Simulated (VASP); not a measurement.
# TiO2 in VASP: a series of runs, part 2 of 2

VASP 6.6.1.

## 4. Single point, r2SCAN (biaxial strain in the a-b plane: +1.0 %)

The input, POSCAR:

```
TiO2
1.0
    3.8154860686      0.0000000000      0.0000000000
    0.0000000000      3.8154860686      0.0000000000
    0.0000000000      0.0000000000      9.5265214885
Ti O
4 8
Direct
    0.0000000000      0.5000000000      0.7500000000
    0.5000000000      0.5000000000      0.0000000000
    0.5000000000      0.0000000000      0.2500000000
    0.0000000000      0.0000000000      0.5000000000
    0.0000000000      0.5000000000      0.9572470736
    0.5000000000      0.5000000000      0.7927529264
    0.5000000000      0.0000000000      0.0427529264
    0.0000000000      0.0000000000      0.7072470736
    0.5000000000      0.0000000000      0.4572470736
    0.0000000000      0.0000000000      0.2927529264
    0.0000000000      0.5000000000      0.5427529264
    0.5000000000      0.5000000000      0.2072470736
```

The input, INCAR.step1:

```
ALGO = Normal
EDIFF = 1E-4
ENCUT = 520
GGA = PE
ISMEAR = 0
LASPH = True
LCHARG = False
LREAL = False
LWAVE = True
NBANDS = 60
NELM = 60
PREC = Accurate
SIGMA = 0.02
```

The input, INCAR.step2:

```
ALGO = Normal
EDIFF = 1E-6
ENCUT = 520
ISIF = 2
ISMEAR = 0
ISTART = 1
LASPH = True
LCHARG = False
LMIXTAU = True
LREAL = False
LWAVE = False
METAGGA = R2SCAN
NBANDS = 60
NELM = 60
PREC = Accurate
SIGMA = 0.02
```

The input, KPOINTS:

```
k-points
0
Gamma
  6 6 4
```

Potentials or basis: VASP PAW PBE potentials, release 64 (Ti_sv, O).

Launch:

```
cat potpaw_PBE.64/Ti_sv/POTCAR potpaw_PBE.64/O/POTCAR > POTCAR
cp INCAR.step1 INCAR
mpirun -np 1 vasp_std > vasp.out
cp INCAR.step2 INCAR
mpirun -np 1 vasp_std > vasp.out
```

OUTCAR:

```text
EDIFF = 1E-6
   ENCUT = 520
   ISIF = 2
   ISMEAR = 0
   ISTART = 1
   LASPH = True
   LREAL = False
   METAGGA = R2SCAN
   NELM = 60
   PREC = Accurate

 ion  position               nearest neighbor table
   1  0.000  0.500  0.750-   6 1.95   8 1.95   8 1.95   6 1.95   5 1.97  11 1.97
   2  0.500  0.500  0.000-   5 1.95   7 1.95   7 1.95   5 1.95   6 1.97  12 1.97
   3  0.500  0.000  0.250-  10 1.95  12 1.95  12 1.95  10 1.95   7 1.97   9 1.97
   4  0.000  0.000  0.500-   9 1.95  11 1.95  11 1.95   9 1.95  10 1.97   8 1.97
   5  0.000  0.500  0.957-   2 1.95   2 1.95   1 1.97
   6  0.500  0.500  0.793-   1 1.95   1 1.95   2 1.97
   7  0.500  0.000  0.043-   2 1.95   2 1.95   3 1.97
   8  0.000  0.000  0.707-   1 1.95   1 1.95   4 1.97
   9  0.500  0.000  0.457-   4 1.95   4 1.95   3 1.97
  10  0.000  0.000  0.293-   3 1.95   3 1.95   4 1.97
  11  0.000  0.500  0.543-   4 1.95   4 1.95   1 1.97
  12  0.500  0.500  0.207-   3 1.95   3 1.95   2 1.97

  LATTYP: Found a simple tetragonal cell.
 ALAT       =     3.8154860686
 C/A-ratio  =     2.4968041600

  Lattice vectors:

 A1 = (   3.8154860686,   0.0000000000,   0.0000000000)
 A2 = (   0.0000000000,   3.8154860686,   0.0000000000)
 A3 = (   0.0000000000,   0.0000000000,   9.5265214885)

Analysis of symmetry for initial positions (statically):
=====================================================================
 Subroutine PRICEL returns following result:

  LATTYP: Found a body centered tetragonal cell.
 ALAT       =     3.8154860686
 C/A-ratio  =     2.4968041600

  Lattice vectors:

 A1 = (  -1.9077430343,   1.9077430343,   4.7632607442)
 A2 = (   1.9077430343,  -1.9077430343,   4.7632607443)
 A3 = (   1.9077430343,   1.9077430343,  -4.7632607442)

   2 primitive cells build up your supercell.

 Routine SETGRP: Setting up the symmetry group for a
 simple tetragonal supercell.

 Subroutine GETGRP returns: Found 16 space group operations
 (whereof  8 operations were pure point group operations)
 out of a pool of 16 trial point group operations.

The static configuration has the point symmetry D_2d.
 The point group associated with its full space group is D_4h.

Analysis of symmetry for dynamics (positions and initial velocities):
=====================================================================
 Subroutine PRICEL returns following result:

  LATTYP: Found a body centered tetragonal cell.
 ALAT       =     3.8154860686
 C/A-ratio  =     2.4968041600

  Lattice vectors:

 A1 = (  -1.9077430343,   1.9077430343,   4.7632607442)
 A2 = (   1.9077430343,  -1.9077430343,   4.7632607443)
 A3 = (   1.9077430343,   1.9077430343,  -4.7632607442)

   2 primitive cells build up your supercell.

 Routine SETGRP: Setting up the symmetry group for a
 simple tetragonal supercell.

 Subroutine GETGRP returns: Found 16 space group operations
 (whereof  8 operations were pure point group operations)
 out of a pool of 16 trial point group operations.

The dynamic configuration has the point symmetry D_2d.
[... 70 lines left out ...]
  0.333333  0.166667  0.000000      8.000000
[... 16 lines left out ...]
  0.333333  0.000000  0.500000      4.000000
  0.500000  0.000000  0.500000      2.000000
 [... further k-points ...]
   k-points           NKPTS =     30   k-points in BZ     NKDIM =     30   number of bands    NBANDS=     60
   number of dos      NEDOS =    301   number of ions     NIONS =     12
   total plane-waves  NPLWV =  56448
   dimension x,y,z NGX =    28 NGY =   28 NGZ =   72
   dimension x,y,z NGXF=    56 NGYF=   56 NGZF=  144
   ions per type =               4   8
   NGX,Y,Z   is equivalent  to a cutoff of  12.20, 12.20, 12.56 a.u.
   NGXF,Y,Z  is equivalent  to a cutoff of  24.40, 24.40, 25.13 a.u.
 SYSTEM =  unknown system
   PREC   = accura    normal or accurate (medium, high low for compatibility)
   ISTART =      1    job   : 0-new  1-cont  2-samecut
   ICHARG =      0    charge: 1-file 2-atom 10-const
   ISPIN  =      1    spin polarized calculation?
   LNONCOLLINEAR =      F non collinear calculations
   LSORBIT =      F    spin-orbit coupling
   LASPH  =      T    aspherical Exc in radial PAW
   ENCUT  =  520.0 eV  38.22 Ry    6.18 a.u.   7.09  7.09 17.71*2*pi/ulx,y,z
   NELM   =     60;   NELMIN=  2; NELMDL=  0     # of ELM steps
   EDIFF  = 0.1E-05   stopping-criterion for ELM
   LREAL  =      F    real-space projection
   EDIFFG = 0.1E-04   stopping-criterion for IOM
   NSW    =      0    number of steps for IOM
   IBRION =     -1    ionic relax: 0-MD 1-quasi-New 2-CG
   NFREE  =      0    steps in history (QN), initial steepest desc. (CG)
   ISIF   =      2    stress and relaxation
   ISYM   =      2    0-nonsym 1-usesym 2-fastsym
   POTIM  = 0.5000    time-step for ionic-motion
   TEBEG  =    0.0;   TEEND  =   0.0 temperature during run
   PSTRESS=    0.0 pullay stress
   NELECT =      96.0000    total number of electrons
   NUPDOWN=      -1.0000    fix difference up-down
   EMIN   =  10.00;   EMAX   =-10.00  energy-range for DOS
   EFERMI =   0.00;   METHOD = LEGACY
   ISMEAR =     0;   SIGMA  =   0.02  broadening in eV -4-tet -1-fermi 0-gaus
   EFERMI_NEDOS =   21; number of points for ismear=-14 and -15
   IALGO  =     38    algorithm
   IMIX   =      4    mixing-type and parameters
     AMIX     =   0.40;   BMIX     =  1.00
     AMIX_MAG =   1.60;   BMIX_MAG =  1.00
  volume/ion in A,a.u.               =      11.56        77.99
  Fermi-wavevector in a.u.,A,eV,Ry     =   1.448173  2.736651 28.534220  2.097206
  Thomas-Fermi vector in A             =   2.566044
   LORBIT       =      0    0 simple, 1 ext, 2 COOP (PROOUT), +10 PAW based schemes
   METAGGA = R2SCAN    functional components
   LHFCALC =     F    Hartree Fock is set to
   AEXX    =    0.0000 exact exchange contribution
   IVDW    =     0    specifies the selected vdW correction
   LEPSILON=     F    determine dielectric tensor
   LRPA    =     F    only Hartree local field effects (RPA)
 non-spin polarized calculation
 Gauss-broadening in eV      SIGMA  =   0.02
  energy-cutoff  :      520.00
  volume of cell :      138.69
 maximum number of plane-waves:      3750
   NGX = 15   NGY = 15   NGZ = 35

 number of electron      95.9999975 magnetization

 Free energy of the ion-electron system (eV)
  ---------------------------------------------------
  ext. energy  EPLUGINS =         0.00000000
  ---------------------------------------------------
  free energy    TOTEN  =      -139.69948402 eV

  energy without entropy =     -139.69948402  energy(sigma->0) =     -139.69948402

 E-fermi :   3.0981     XC(G=0): -11.3668

 val. band max:        2.8186237614   @ k =   0.5000   0.5000   0.0000
 cond. band min:       5.3702795405   @ k =   0.0000   0.0000   0.0000
 fundamental gap:      2.5516557791
 Fermi energy:         3.0981073419

 k-point     1 :       0.0000    0.0000    0.0000
  band No.  band energies     occupation
      1     -55.7644      2.00000
      2     -55.7353      2.00000
      3     -55.7353      2.00000
      4     -55.7061      2.00000
      5     -31.1730      2.00000
      6     -30.9833      2.00000
[... 1501 lines left out ...]
     59       7.6890      0.00000
     60       7.6890      0.00000

 [... further k-points ...]

------------------------ aborting loop because EDIFF is reached ----------------------------------------

  FORCE on cell =-STRESS in cart. coord.  units (eV):
  Direction    XX          YY          ZZ          XY          YZ          ZX
  --------------------------------------------------------------------------------------
  -------------------------------------------------------------------------------------
  Total       -2.5035603     -2.5035603      0.6359513      0.0000000      0.0000000      0.0000000
  in kB      -28.9224146    -28.9224146      7.3468355      0.0000000      0.0000000      0.0000000
  external PRESSURE =     -16.8326646 kB  Pullay stress =       0.0000000 kB

 VOLUME and BASIS-vectors are now :
 -----------------------------------------------------------------------------
  energy-cutoff  :      520.00
  volume of cell :      138.69
      direct lattice vectors                 reciprocal lattice vectors
     3.815486069  0.000000000  0.000000000     0.262089805  0.000000000  0.000000000
     0.000000000  3.815486069  0.000000000     0.000000000  0.262089805  0.000000000
     0.000000000  0.000000000  9.526521489     0.000000000  0.000000000  0.104970109

 POSITION                                       TOTAL-FORCE (eV/Angst)
 -----------------------------------------------------------------------------------
      0.00000      1.90774      7.14489         0.000000      0.000000      0.000000
      1.90774      1.90774      0.00000         0.000000     -0.000000      0.000000
      1.90774      0.00000      2.38163        -0.000000      0.000000      0.000000
      0.00000      0.00000      4.76326         0.000000     -0.000000      0.000000
      0.00000      1.90774      9.11923         0.000000      0.000000      0.154465
      1.90774      1.90774      7.55218        -0.000000      0.000000     -0.154465
      1.90774      0.00000      0.40729         0.000000      0.000000     -0.154465
      0.00000      0.00000      6.73760         0.000000     -0.000000      0.154465
      1.90774      0.00000      4.35597         0.000000     -0.000000      0.154465
      0.00000      0.00000      2.78892         0.000000     -0.000000     -0.154465
      0.00000      1.90774      5.17055         0.000000      0.000000     -0.154465
      1.90774      1.90774      1.97434        -0.000000     -0.000000      0.154465
 -----------------------------------------------------------------------------------
    total drift:                                0.000000      0.000000      0.000000

  FREE ENERGIE OF THE ION-ELECTRON SYSTEM (eV)
  ---------------------------------------------------
  free  energy   TOTEN  =      -139.6994840220 eV

  energy  without entropy=     -139.6994840220  energy(sigma->0) =     -139.69948402
```

It took 14 min on 1 thread of Intel Xeon Platinum 8259CL at 2.50GHz (Skylake/Cascade Lake), shared host; peak memory 0.35 GiB.

What came out:

```
Free energy            : -139.6995 eV
Pressure               : -1.7 GPa
Largest force          : 0.154 eV/Å
Band gap on the k mesh : 2.55 eV
```

Forces on the atoms (eV/Å):
```
Ti   0.000  0.000  0.000
Ti   0.000  0.000  0.000
Ti   0.000  0.000  0.000
Ti   0.000  0.000  0.000
O    0.000  0.000  0.154
O    0.000  0.000 -0.154
O    0.000  0.000 -0.154
O    0.000  0.000  0.154
O    0.000  0.000  0.154
O    0.000  0.000 -0.154
O    0.000  0.000 -0.154
O    0.000  0.000  0.154
```

Stress tensor (GPa, compression positive):
```
-2.89  0.00  0.00
 0.00 -2.89  0.00
 0.00  0.00  0.73
```

Levels at points of the mesh, in eV from the valence-band top:
```
           k point  band 44  band 45  band 46  band 47  band 48  band 49  band 50  band 51  band 52  band 53
(0.00, 0.00, 0.00)    -0.70    -0.41    -0.41    -0.07    -0.07     2.55     2.91     2.91     3.29     4.20
(0.50, 0.00, 0.00)    -1.06    -0.84    -0.84    -0.79    -0.79     3.77     3.77     3.81     3.81     3.99
(0.50, 0.50, 0.00)    -1.97     0.00     0.00     0.00     0.00     3.75     3.75     3.75     3.75     4.20
(0.00, 0.00, 0.50)    -1.01    -0.18    -0.18    -0.18    -0.18     2.65     2.65     3.18     3.18     4.25
(0.50, 0.00, 0.50)    -0.88    -0.79    -0.79    -0.59    -0.59     3.64     3.64     3.96     3.96     3.97
(0.50, 0.50, 0.50)    -1.49    -0.20    -0.20    -0.20    -0.20     3.94     3.94     3.94     3.94     4.02
```

Caveat: the cell differs from its parent crystal (biaxial strain in the a-b plane: +1.0 %); the PAW data sets were made with another functional, which shifts forces and pressure a little. A k mesh can miss the band edges.

## 5. Summary

| cell | k mesh | gap on the mesh (eV) | pressure (GPa) | largest force (eV/Å) |
| --- | --- | --- | --- | --- |
| a = 3.746, b = 3.746, c = 5.292 Å, angles 110.7, 110.7, 90.0°, 6 atoms, atomic positions A | 8 × 8 × 6 | 2.49 | 14.0 | 0.04 |
| a = 3.760, b = 3.760, c = 5.393 Å, angles 110.4, 110.4, 90.0°, 6 atoms, atomic positions B | 8 × 8 × 6 | 2.56 | 7.3 | 0.03 |
| a = 3.815, b = 3.815, c = 9.527 Å, 12 atoms, atomic positions C | 6 × 6 × 4 | 2.55 | -1.7 | 0.15 |

Alike in all rows: task single point; level r2SCAN; potentials or basis VASP PAW PBE potentials, release 64 (Ti_sv, O); no spin polarisation; cutoff (eV) 520; smearing gaussian 0.02 eV.

Caveats: the PAW data sets were made with another functional, which shifts forces and pressure a little; the cell stands under pressure (at least some runs).

Absolute energies hang on the potentials; compare differences alone.
